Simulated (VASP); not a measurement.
Pt4C, 5 atoms in the cell. The cell holds a slab with vacuum, 5 atoms: a = 2.770 Å, b = 3.918 Å, c = 21.097 Å, α = 90.00°, β = 90.00°, γ = 90.00°. 

- Program: VASP 6.6.1
- Task: single point
- Functional: PBEsol
- Potentials or basis: VASP PAW PBE potentials, release 64 (Pt, C)
- Cutoff: 520 eV
- k mesh: 10 × 7 × 1
- Occupations: gaussian, width 0.1 eV
- Spin: collinear spin
- Starting moments: [0.0, 0.0, 0.0, 0.0, 2.0] μB
- Dipole correction: yes
- Further INCAR settings: ALGO = Normal; EDIFF = 1e-06; NBANDS = 34; NELMDL = -8

Potentials or basis: VASP PAW PBE potentials, release 64 (Pt, C).

Command:

```console
$ cat potpaw_PBE.64/Pt/POTCAR potpaw_PBE.64/C/POTCAR > POTCAR
$ mpirun -np 1 vasp_std > vasp.out
```

Hardware: 1 thread of Oxide Virtual Turin-like Processor, with other jobs on the host.

Task: Estimate the wall time of this run.

Result: Wall time 23 min on 1 thread of Oxide Virtual Turin-like Processor (shared host), peak memory 0.53 GiB. Counts: scf iterations 52, k points 24.
